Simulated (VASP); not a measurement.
## KCl: single point with PBE

KCl:

```xyz
4
Lattice="4.3401 0.0000 0.0000 -2.1700 3.7586 0.0000 0.0000 0.0000 7.6360" Properties=species:S:1:pos:R:3 pbc="T T T"
K     0.0000    0.0000    0.0000
K     0.0000    0.0000    3.8180
Cl    0.0000    2.5057    1.9090
Cl    2.1700    1.2529    5.7270
```

```yaml
Program: VASP 6.6.1
Task: single point
Functional: PBE
Potentials_or_basis: VASP PAW PBE potentials, release 64 (K_sv, Cl)
Cutoff: 500 eV
k_mesh: 6 × 6 × 2
Occupations: gaussian, width 0.2 eV
Spin: no spin polarisation
```

```
Pressure               : 0.8 GPa
Band gap on the k mesh : 5.12 eV
```

Levels at points of the mesh, in eV from the valence-band top:
```
           k point  band 14  band 15  band 16  band 17  band 18  band 19
(0.00, 0.00, 0.00)    -0.15     0.00     0.00     5.12     7.34     7.57
(0.50, 0.00, 0.00)    -0.44    -0.34    -0.21     6.77     7.79     7.81
(0.00, 0.00, 0.50)    -0.14    -0.14    -0.14     6.32     6.32     7.98
(0.50, 0.00, 0.50)    -0.42    -0.28    -0.28     7.40     7.40     7.88
```

Run time: 64 s on 1 thread of Intel Xeon 8259CL (shared host), peak memory 0.24 GiB.
